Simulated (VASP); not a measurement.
Write the native input for VASP 6.6.1 that does the following.

```
Task                               : single point
Functional                         : HSE06
Potentials or basis                : VASP PAW PBE potentials, release 64 (F, H, Li_sv)
Cutoff                             : 520 eV
k mesh                             : 1 × 1 × 1
Occupations                        : fermi-dirac, width 0.05 eV
Spin                               : no spin polarisation
Dipole correction                  : no
Grid for exact exchange (PRECFOCK) : Fast
Further INCAR settings             : LREAL = Auto; ALGO = Normal; EDIFF = 1e-06; NBANDS = 168
Share of exact exchange            : 0.25
Screening parameter                : 0.2079 1/Å
```

Crystal: Li16H5F11.

```xyz
64
Lattice="8.0173 0.0000 0.0000 0.0000 8.0173 0.0000 0.0000 0.0000 8.0173" Properties=species:S:1:pos:R:3 pbc="T T T"
F     1.9979    0.0016    8.0128
F     1.9999    3.9990    8.0101
F     2.0027    4.0064    4.0095
F     6.0149    8.0135    0.0018
F     6.0109    8.0158    4.0110
F     8.0150    2.0017    0.0002
F     0.0000    2.0012    4.0095
F     8.0159    6.0122    4.0130
F     4.0064    2.0029    4.0084
F     4.0097    6.0081    4.0166
F     8.0136    0.0015    2.0034
F     8.0154    8.0141    6.0146
F     8.0149    4.0059    6.0126
F     4.0083    8.0140    6.0170
F     4.0053    4.0054    6.0118
F     1.9967    2.0080    2.0033
F     2.0038    2.0009    6.0113
F     2.0038    6.0092    6.0166
F     6.0143    1.9956    2.0079
F     6.0116    2.0033    6.0142
F     6.0116    6.0237    2.0137
F     6.0112    6.0099    6.0167
H     2.0087    8.0067    3.9932
H     6.0008    4.0133    0.0151
H     6.0098    4.0060    3.9929
H     0.0014    5.9986    0.0172
H     4.0135    2.0067    0.0170
H     4.0052    6.0019    0.0218
H     8.0099    4.0197    1.9977
H     3.9948    8.0102    1.9977
H     4.0103    4.0148    1.9908
H     2.0118    6.0084    1.9971
Li    0.0013    0.0033    0.0038
Li    8.0115    8.0141    4.0057
Li    0.0083    4.0031    8.0105
Li    0.0084    4.0090    4.0132
Li    4.0006    8.0119    8.0139
Li    4.0115    8.0115    4.0169
Li    3.9930    4.0066    8.0145
Li    3.9959    4.0106    4.0169
Li    1.9964    2.0035    0.0055
Li    2.0041    2.0102    4.0005
Li    2.0032    6.0059    0.0027
Li    2.0070    6.0016    4.0093
Li    6.0171    1.9976    0.0131
Li    6.0115    1.9997    4.0013
Li    6.0078    6.0157    0.0140
Li    6.0103    6.0183    4.0052
Li    1.9987    0.0028    1.9855
Li    2.0014    8.0128    6.0261
Li    2.0041    4.0018    1.9897
Li    2.0039    4.0069    6.0182
Li    6.0148    8.0164    1.9965
Li    6.0116    8.0157    6.0215
Li    6.0089    4.0122    1.9964
Li    6.0071    4.0091    6.0236
Li    8.0102    2.0003    2.0087
Li    8.0135    2.0029    6.0098
Li    8.0015    6.0173    2.0186
Li    8.0112    6.0086    6.0054
Li    4.0115    2.0052    2.0168
Li    4.0096    2.0039    6.0042
Li    4.0187    6.0093    2.0170
Li    4.0111    6.0074    6.0067
```

One way to write it, as run:

POSCAR

```
Li16H5F11
1.0
    8.0173290000      0.0000000000      0.0000000000
    0.0000000000      8.0173290000      0.0000000000
    0.0000000000      0.0000000000      8.0173290000
F H Li
22 10 32
Direct
    0.2492030000      0.0002040000      0.9994400000
    0.2494460000      0.4987940000      0.9991030000
    0.2497980000      0.4997220000      0.5001050000
    0.7502330000      0.9995180000      0.0002250000
    0.7497410000      0.9998150000      0.5002890000
    0.9997130000      0.2496710000      0.0000190000
    0.0000040000      0.2496050000      0.5001090000
    0.9998230000      0.7498970000      0.5005400000
    0.4997140000      0.2498160000      0.4999620000
    0.5001330000      0.7493940000      0.5009920000
    0.9995300000      0.0001920000      0.2498820000
    0.9997600000      0.9995960000      0.7501980000
    0.9996970000      0.4996510000      0.7499480000
    0.4999510000      0.9995910000      0.7504950000
    0.4995850000      0.4995950000      0.7498550000
    0.2490420000      0.2504550000      0.2498750000
    0.2499360000      0.2495780000      0.7497840000
    0.2499330000      0.7495250000      0.7504530000
    0.7501590000      0.2489130000      0.2504400000
    0.7498210000      0.2498690000      0.7501520000
    0.7498260000      0.7513320000      0.2511680000
    0.7497740000      0.7496160000      0.7504640000
    0.2505470000      0.9986730000      0.4980750000
    0.7484810000      0.5005780000      0.0018780000
    0.7496070000      0.4996670000      0.4980380000
    0.0001760000      0.7482080000      0.0021510000
    0.5006080000      0.2503010000      0.0021210000
    0.4995730000      0.7486180000      0.0027150000
    0.9990720000      0.5013740000      0.2491700000
    0.4982650000      0.9991090000      0.2491740000
    0.5002000000      0.5007640000      0.2483180000
    0.2509340000      0.7494280000      0.2490990000
    0.0001660000      0.0004130000      0.0004710000
    0.9992690000      0.9995990000      0.4996330000
    0.0010410000      0.4993120000      0.9991430000
    0.0010430000      0.5000480000      0.5005690000
    0.4989990000      0.9993250000      0.9995720000
    0.5003560000      0.9992730000      0.5010250000
    0.4980500000      0.4997390000      0.9996490000
    0.4984060000      0.5002420000      0.5010280000
    0.2490090000      0.2498960000      0.0006920000
    0.2499750000      0.2507320000      0.4989780000
    0.2498540000      0.7491140000      0.0003400000
    0.2503300000      0.7485750000      0.5000760000
    0.7505120000      0.2491610000      0.0016320000
    0.7498160000      0.2494220000      0.4990790000
    0.7493480000      0.7503420000      0.0017440000
    0.7496620000      0.7506570000      0.4995740000
    0.2492960000      0.0003500000      0.2476510000
    0.2496360000      0.9994410000      0.7516310000
    0.2499700000      0.4991460000      0.2481760000
    0.2499440000      0.4997790000      0.7506550000
    0.7502290000      0.9998890000      0.2490220000
    0.7498240000      0.9997960000      0.7510620000
    0.7494890000      0.5004410000      0.2490150000
    0.7492670000      0.5000570000      0.7513170000
    0.9991090000      0.2494990000      0.2505510000
    0.9995260000      0.2498240000      0.7496070000
    0.9980270000      0.7505410000      0.2517820000
    0.9992410000      0.7494510000      0.7490500000
    0.5003560000      0.2501110000      0.2515540000
    0.5001200000      0.2499400000      0.7489020000
    0.5012470000      0.7495380000      0.2515760000
    0.5003080000      0.7492980000      0.7492140000
```

INCAR.step1

```
ALGO     = Normal         # electronic algorithm
EDIFF    = 1E-5           # SCF threshold, eV
ENCUT    = 520            # plane-wave cutoff, eV
GGA      = PE             # functional
ISIF     = 2              # what is computed and relaxed
ISMEAR   = -1             # smearing method
LASPH    = True           # aspherical terms in the spheres
LREAL    = Auto         
LWAVE    = True           # write WAVECAR
NBANDS   = 168            # bands
NELM     = 80             # most SCF steps
PREC     = Accurate       # precision mode
SIGMA    = 0.05           # smearing width, eV
```

INCAR.step2

```
ALGO     = Normal         # electronic algorithm
EDIFF    = 1E-6           # SCF threshold, eV
ENCUT    = 520            # plane-wave cutoff, eV
GGA      = PE             # functional
HFSCREEN = 0.2079         # screening, 1/A
ISIF     = 2              # what is computed and relaxed
ISMEAR   = -1             # smearing method
ISTART   = 1            
LASPH    = True           # aspherical terms in the spheres
LCHARG   = True           # write CHGCAR
LELF     = True           # ELF
LHFCALC  = True           # exact exchange
LREAL    = Auto         
LVHAR    = True         
LWAVE    = False          # write WAVECAR
NBANDS   = 168            # bands
NELM     = 80             # most SCF steps
PREC     = Accurate       # precision mode
PRECFOCK = Fast         
SIGMA    = 0.05           # smearing width, eV
```

KPOINTS

```
k-points
0
Gamma
  1 1 1
```

Potentials or basis: VASP PAW PBE potentials, release 64 (F, H, Li_sv).

Run with:

```console
$ cat potpaw_PBE.64/F/POTCAR potpaw_PBE.64/H/POTCAR potpaw_PBE.64/Li_sv/POTCAR > POTCAR
$ cp INCAR.step1 INCAR
$ mpirun -np 1 vasp_gam > vasp.out
$ cp INCAR.step2 INCAR
$ mpirun -np 1 vasp_gam > vasp.out
```

It gave:

| Item | Value |
| --- | --- |
| Largest force | 0.049 eV/Å |
| Band gap on the k mesh | 7.62 eV |

Caveat: the k points lie up to 0.78 Å⁻¹ apart; the PAW data sets were made with another functional, which shifts forces and pressure a little.

It took 14 min on 1 thread of Intel(R) Xeon(R) Processor (Emerald Rapids) (shared host), peak memory 0.66 GiB.
